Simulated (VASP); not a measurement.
# C (R-3m) in VASP: further runs

C is run at these levels: PBE; tasks: single point.

Program: VASP 6.6.1. These are calculated values, not measurements. Logs are shortened: lines on timing, memory, paths and dates and some standing lists are left out, and cuts for length are marked.

### 1 The cell of the first run

The structure is trigonal, space group R-3m (No. 166). The conventional cell has a = 2.525 Å, b = 2.525 Å, c = 12.372 Å, α = 90.00°, β = 90.00°, γ = 120.00°. C (site symmetry 3m) has 4 C at 1.51 to 1.55 Å within 2.0 Å. Within 2.1 Å of C (site symmetry 3m) lie 4 C at 1.55 to 1.59 Å.

### 2 Single point, PBE (atoms displaced along a vibrational mode)

Input file INCAR:

```
PREC = Accurate
ENCUT = 520
EDIFF = 1E-6
ISMEAR = 0
SIGMA = 0.05
LREAL = F
LASPH = T
NELM = 60
ALGO = Normal
ISIF = 2
LWAVE = F
LCHARG = T
GGA = PE
LELF = T
LVHAR = T
ISYM = 0
NBANDS = 16
```

Input file KPOINTS:

```
regular mesh
0
Gamma
  12 12 10
```

Input file POSCAR:

```
C
1.0
    0.0000000000     -1.7857375322     -1.7857375322
   -1.7857375322      0.0000000000     -1.7857375322
    1.7857375322      1.7857375322     -3.5714750644
C
4
Direct
    0.7451505994      0.7451505994      0.7645490374
    0.2548494006      0.2548494006      0.2354509626
    0.3798494006      0.3798494006      0.8604509626
    0.8701505994      0.8701505994      0.3895490374
```

Potentials or basis: VASP PAW PBE potentials, release 64 (C).

The run is started by

```console
$ cat potpaw_PBE.64/C/POTCAR > POTCAR
$ mpirun -np 1 vasp_std > vasp.out
```

OUTCAR:

```text
PREC = Accurate
   ENCUT = 520
   EDIFF = 1E-6
   ISMEAR = 0
   LREAL = F
   LASPH = T
   NELM = 60
   ISIF = 2
   GGA = PE
   ISYM = 0

 ion  position               nearest neighbor table
   1  0.745  0.745  0.765-   3 1.51   3 1.51   3 1.51   4 1.55
   2  0.255  0.255  0.235-   3 1.55   4 1.59   4 1.59   4 1.59
   3  0.380  0.380  0.860-   1 1.51   1 1.51   1 1.51   2 1.55
   4  0.870  0.870  0.390-   1 1.55   2 1.59   2 1.59   2 1.59

IMPORTANT INFORMATION: All symmetrisations will be switched off!
NOSYMM: (Re-)initialisation of all symmetry stuff for point group C_1.

----------------------------------------------------------------------------------------

                                     Primitive cell

  volume of cell :      22.7779

  direct lattice vectors                    reciprocal lattice vectors
     0.000000000 -1.785737532 -1.785737532     0.139998177 -0.419994532 -0.139998177
    -1.785737532  0.000000000 -1.785737532    -0.419994532  0.139998177 -0.139998177
     1.785737532  1.785737532 -3.571475064     0.139998177  0.139998177 -0.139998177

  length of vectors
     2.525414237  2.525414237  4.374145768     0.464321426  0.464321426  0.242483956

  position of ions in fractional coordinates (direct lattice)
     0.745150599  0.745150599  0.764549037
     0.254849401  0.254849401  0.235450963
     0.379849401  0.379849401  0.860450963
     0.870150599  0.870150599  0.389549037

  ion indices of the primitive-cell ions
   primitive index   ion index
                 1           1
                 2           2
                 3           3
                 4           4

----------------------------------------------------------------------------------------

 KPOINTS: regular mesh

Automatic generation of k-mesh.
 Grid dimensions read from file:
 generate k-points for:   12   12   10

 Generating k-lattice:

  Cartesian coordinates                     Fractional coordinates (reciprocal lattice)
     0.011666515 -0.034999544 -0.011666515     0.083333333  0.000000000  0.000000000
    -0.034999544  0.011666515 -0.011666515     0.000000000  0.083333333  0.000000000
     0.013999818  0.013999818 -0.013999818     0.000000000  0.000000000  0.100000000

  Length of vectors
     0.038693452  0.038693452  0.024248396

  Shift w.r.t. Gamma in fractional coordinates (k-lattice)
     0.000000000  0.000000000  0.000000000

 -----------------------------------------------------------------------------
|                                                                             |
|           W    W    AA    RRRRR   N    N  II  N    N   GGGG   !!!           |
|           W    W   A  A   R    R  NN   N  II  NN   N  G    G  !!!           |
|           W    W  A    A  R    R  N N  N  II  N N  N  G       !!!           |
|           W WW W  AAAAAA  RRRRR   N  N N  II  N  N N  G  GGG   !            |
|           WW  WW  A    A  R   R   N   NN  II  N   NN  G    G                |
|           W    W  A    A  R    R  N    N  II  N    N   GGGG   !!!           |
|                                                                             |
|     Your reciprocal lattice and k-lattice belong to different lattice       |
|     classes:                                                                |
|                                                                             |
|        The reciprocal lattice is rhombohedral (trigonal),                   |
|        whereas your k-lattice is base-centered monoclinic.                  |
|                                                                             |
|     Results are often still useful ...                                      |
|                                                                             |
 -----------------------------------------------------------------------------

 WARNING: IBZKPT: internal override: KBLOWUP is changed to .FALSE.
      ... skipping the blow-up phase ...

 Subroutine IBZKPT returns following result:
 ===========================================

 Found    724 irreducible k-points:

 Following reciprocal coordinates:
            Coordinates               Weight
  0.000000  0.000000  0.000000      1.000000
  0.083333  0.000000  0.000000      2.000000
  0.166667  0.000000 -0.000000      2.000000
  0.250000  0.000000 -0.000000      2.000000
  0.333333  0.000000 -0.000000      2.000000
  0.416667  0.000000  0.000000      2.000000
[... 16 lines left out ...]
  0.250000  0.166667 -0.000000      2.000000
  0.333333  0.166667 -0.000000      2.000000
 [... further k-points ...]
   k-points           NKPTS =    724   k-points in BZ     NKDIM =    724   number of bands    NBANDS=     16
   number of dos      NEDOS =    301   number of ions     NIONS =      4
   total plane-waves  NPLWV =  14400
   dimension x,y,z NGX =    20 NGY =   20 NGZ =   36
   dimension x,y,z NGXF=    40 NGYF=   40 NGZF=   72
   ions per type =               4
   NGX,Y,Z   is equivalent  to a cutoff of  13.17, 13.17, 13.68 a.u.
   NGXF,Y,Z  is equivalent  to a cutoff of  26.33, 26.33, 27.36 a.u.
 SYSTEM =  unknown system
   PREC   = accura    normal or accurate (medium, high low for compatibility)
   ISTART =      0    job   : 0-new  1-cont  2-samecut
   ICHARG =      2    charge: 1-file 2-atom 10-const
   ISPIN  =      1    spin polarized calculation?
   LNONCOLLINEAR =      F non collinear calculations
   LSORBIT =      F    spin-orbit coupling
   LASPH  =      T    aspherical Exc in radial PAW
   ENCUT  =  520.0 eV  38.22 Ry    6.18 a.u.   4.70  4.70  8.13*2*pi/ulx,y,z
   NELM   =     60;   NELMIN=  2; NELMDL= -5     # of ELM steps
   EDIFF  = 0.1E-05   stopping-criterion for ELM
   LREAL  =      F    real-space projection
   EDIFFG = 0.1E-04   stopping-criterion for IOM
   NSW    =      0    number of steps for IOM
   IBRION =     -1    ionic relax: 0-MD 1-quasi-New 2-CG
   NFREE  =      0    steps in history (QN), initial steepest desc. (CG)
   ISIF   =      2    stress and relaxation
   ISYM   =      0    0-nonsym 1-usesym 2-fastsym
   POTIM  = 0.5000    time-step for ionic-motion
   TEBEG  =    0.0;   TEEND  =   0.0 temperature during run
   PSTRESS=    0.0 pullay stress
   NELECT =      16.0000    total number of electrons
   NUPDOWN=      -1.0000    fix difference up-down
   EMIN   =  10.00;   EMAX   =-10.00  energy-range for DOS
   EFERMI =   0.00;   METHOD = LEGACY
   ISMEAR =     0;   SIGMA  =   0.05  broadening in eV -4-tet -1-fermi 0-gaus
   EFERMI_NEDOS =   21; number of points for ismear=-14 and -15
   IALGO  =     38    algorithm
   IMIX   =      4    mixing-type and parameters
     AMIX     =   0.40;   BMIX     =  1.00
     AMIX_MAG =   1.60;   BMIX_MAG =  1.00
  volume/ion in A,a.u.               =       5.69        38.43
  Fermi-wavevector in a.u.,A,eV,Ry     =   1.455271  2.750063 28.814604  2.117814
  Thomas-Fermi vector in A             =   2.572325
   LORBIT       =      0    0 simple, 1 ext, 2 COOP (PROOUT), +10 PAW based schemes
   GGA     = PE    functional components
   LHFCALC =     F    Hartree Fock is set to
   AEXX    =    0.0000 exact exchange contribution
   IVDW    =     0    specifies the selected vdW correction
   LEPSILON=     F    determine dielectric tensor
   LRPA    =     F    only Hartree local field effects (RPA)
 non-spin polarized calculation
 Gauss-broadening in eV      SIGMA  =   0.05
  energy-cutoff  :      520.00
  volume of cell :       22.78
 maximum number of plane-waves:       633
   NGX =  9   NGY =  9   NGZ = 17

 number of electron      16.0000002 magnetization

 Free energy of the ion-electron system (eV)
  ---------------------------------------------------
  ext. energy  EPLUGINS =         0.00000000
  ---------------------------------------------------
  free energy    TOTEN  =       -35.88145755 eV

  energy without entropy =      -35.88145755  energy(sigma->0) =      -35.88145755

 E-fermi :  10.3215     XC(G=0): -13.2397

 val. band max:       10.0513231668   @ k =   0.0000   0.0000   0.0000
 cond. band min:      13.7330271795   @ k =  -0.3333  -0.3333   0.3000
 fundamental gap:      3.6817040127
 Fermi energy:        10.3215132193

 k-point     1 :       0.0000    0.0000    0.0000
  band No.  band energies     occupation
      1     -11.8418      2.00000
      2      -5.8604      2.00000
      3      -3.7219      2.00000
      4       6.5420      2.00000
      5       6.5420      2.00000
      6       9.7742      2.00000
[... 8 lines left out ...]
     15      22.5832      0.00000
     16      24.8724      0.00000

 k-point     2 :       0.0833    0.0000    0.0000
  band No.  band energies     occupation
      1     -11.6670      2.00000
      2      -5.7647      2.00000
      3      -3.5002      2.00000
      4       5.7726      2.00000
      5       6.2823      2.00000
      6       9.0666      2.00000
[... 8 lines left out ...]
     15      22.7019      0.00000
     16      24.8974      0.00000

 k-point     3 :       0.1667    0.0000   -0.0000
  band No.  band energies     occupation
      1     -11.1445      2.00000
      2      -5.4603      2.00000
      3      -2.8677      2.00000
      4       3.9226      2.00000
      5       5.6568      2.00000
      6       7.1067      2.00000
[... 8 lines left out ...]
     15      22.7740      0.00000
     16      24.7500      0.00000

 k-point     4 :       0.2500    0.0000   -0.0000
  band No.  band energies     occupation
      1     -10.2811      2.00000
      2      -4.9277      2.00000
      3      -1.9242      2.00000
      4       1.7064      2.00000
      5       4.8888      2.00000
      6       4.9415      2.00000
[... 8 lines left out ...]
     15      23.0422      0.00000
     16      24.2483      0.00000

 k-point     5 :       0.3333    0.0000   -0.0000
  band No.  band energies     occupation
      1      -9.0905      2.00000
      2      -4.2351      2.00000
      3      -1.3448      2.00000
      4       0.1993      2.00000
      5       2.7347      2.00000
      6       4.3342      2.00000
[... 8 lines left out ...]
     15      23.3326      0.00000
     16      24.7035      0.00000

 k-point     6 :       0.4167    0.0000    0.0000
  band No.  band energies     occupation
      1      -7.6051      2.00000
      2      -4.2213      2.00000
      3      -2.0448      2.00000
      4       0.7239      2.00000
      5       1.3499      2.00000
      6       3.9390      2.00000
[... 8 lines left out ...]
     15      23.5062      0.00000
     16      24.0111      0.00000
[... 267 lines left out ...]
 k-point    21 :       0.0833    0.1667   -0.0000
  band No.  band energies     occupation
      1     -11.2885      2.00000
      2      -5.8180      2.00000
      3      -2.7701      2.00000
      4       4.6551      2.00000
      5       5.6533      2.00000
      6       7.6363      2.00000
[... 8 lines left out ...]
     15      22.8248      0.00000
     16      24.6586      0.00000

 k-point    22 :       0.1667    0.1667   -0.0000
  band No.  band energies     occupation
      1     -11.0853      2.00000
      2      -5.9012      2.00000
      3      -2.3383      2.00000
      4       4.2307      2.00000
      5       5.3987      2.00000
      6       6.4063      2.00000
[... 8 lines left out ...]
     15      22.7444      0.00000
     16      24.2530      0.00000

 k-point    23 :       0.2500    0.1667   -0.0000
  band No.  band energies     occupation
      1     -10.5376      2.00000
      2      -5.6912      2.00000
      3      -1.6209      2.00000
      4       3.0663      2.00000
      5       4.4359      2.00000
      6       5.2648      2.00000
[... 8 lines left out ...]
     15      22.9135      0.00000
     16      23.9444      0.00000

 k-point    24 :       0.3333    0.1667   -0.0000
  band No.  band energies     occupation
      1      -9.6535      2.00000
      2      -5.1927      2.00000
      3      -0.7786      2.00000
      4       1.6217      2.00000
      5       3.0775      2.00000
      6       4.3359      2.00000
[... 8 lines left out ...]
     15      23.0269      0.00000
     16      24.3808      0.00000

 [... further k-points ...]

------------------------ aborting loop because EDIFF is reached ----------------------------------------

  FORCE on cell =-STRESS in cart. coord.  units (eV):
  Direction    XX          YY          ZZ          XY          YZ          ZX
  --------------------------------------------------------------------------------------
  -------------------------------------------------------------------------------------
  Total        0.3425191      0.3425191      0.3425709     -0.2963397      0.2962858      0.2962857
  in kB       24.0925361     24.0925372     24.0961779    -20.8443127     20.8405165     20.8405117
  external PRESSURE =      24.0937504 kB  Pullay stress =       0.0000000 kB

 VOLUME and BASIS-vectors are now :
 -----------------------------------------------------------------------------
  energy-cutoff  :      520.00
  volume of cell :       22.78
      direct lattice vectors                 reciprocal lattice vectors
     0.000000000 -1.785737532 -1.785737532     0.139998177 -0.419994532 -0.139998177
    -1.785737532  0.000000000 -1.785737532    -0.419994532  0.139998177 -0.139998177
     1.785737532  1.785737532 -3.571475064     0.139998177  0.139998177 -0.139998177

 POSITION                                       TOTAL-FORCE (eV/Angst)
 -----------------------------------------------------------------------------------
      0.03464      0.03464     -5.39185        -2.287666     -2.287666      2.287806
     -0.03464     -0.03464     -1.75110         2.395323      2.395323     -2.395403
      0.85823      0.85823     -4.42970         2.287666      2.287666     -2.287806
     -0.85823     -0.85823     -4.49899        -2.395323     -2.395323      2.395403
 -----------------------------------------------------------------------------------
    total drift:                                0.000000      0.000000     -0.000000

  FREE ENERGIE OF THE ION-ELECTRON SYSTEM (eV)
  ---------------------------------------------------
  free  energy   TOTEN  =       -35.8814575476 eV

  energy  without entropy=      -35.8814575476  energy(sigma->0) =      -35.88145755
```

It took 92 s on 1 thread of AMD EPYC 9R45 (Zen 5), shared host; peak memory 0.25 GiB.

Results:

```yaml
Free_energy: -35.8815 eV
Pressure: 2.4 GPa
Largest_force: 4.149 eV/Å
Band_gap_on_the_k_mesh: 3.68 eV
```

Forces on the atoms (eV/Å):
```
C   -2.288 -2.288  2.288
C    2.395  2.395 -2.395
C    2.288  2.288 -2.288
C   -2.395 -2.395  2.395
```

Levels at points of the mesh, in eV from the valence-band top:
```csv
k point,band 6,band 7,band 8,band 9,band 10,band 11
"(0.00, 0.00, 0.00)",-0.28,0.00,0.00,5.14,5.16,5.16
"(0.50, 0.00, 0.00)",-6.84,-6.25,-4.19,5.04,6.29,10.06
"(0.00, 0.50, 0.00)",-6.84,-6.25,-4.19,5.04,6.29,10.06
"(0.50, 0.50, 0.00)",-6.56,-3.11,-2.83,4.16,4.18,7.91
"(0.00, 0.00, 0.50)",-3.10,-1.12,-1.12,7.09,7.22,7.22
"(0.50, 0.00, 0.50)",-6.56,-3.11,-2.83,4.16,4.18,7.91
"(0.00, 0.50, 0.50)",-6.56,-3.11,-2.83,4.16,4.18,7.91
"(0.50, 0.50, 0.50)",-6.84,-6.25,-4.19,5.04,6.29,10.06
```

Caveat: the cell differs from its parent crystal (atoms displaced along a vibrational mode); forces of over 1 eV/Å act on the atoms, so gaps and moduli don't describe the material at rest. A k mesh can miss the band edges.

(Part 1 of 2 ends here.)
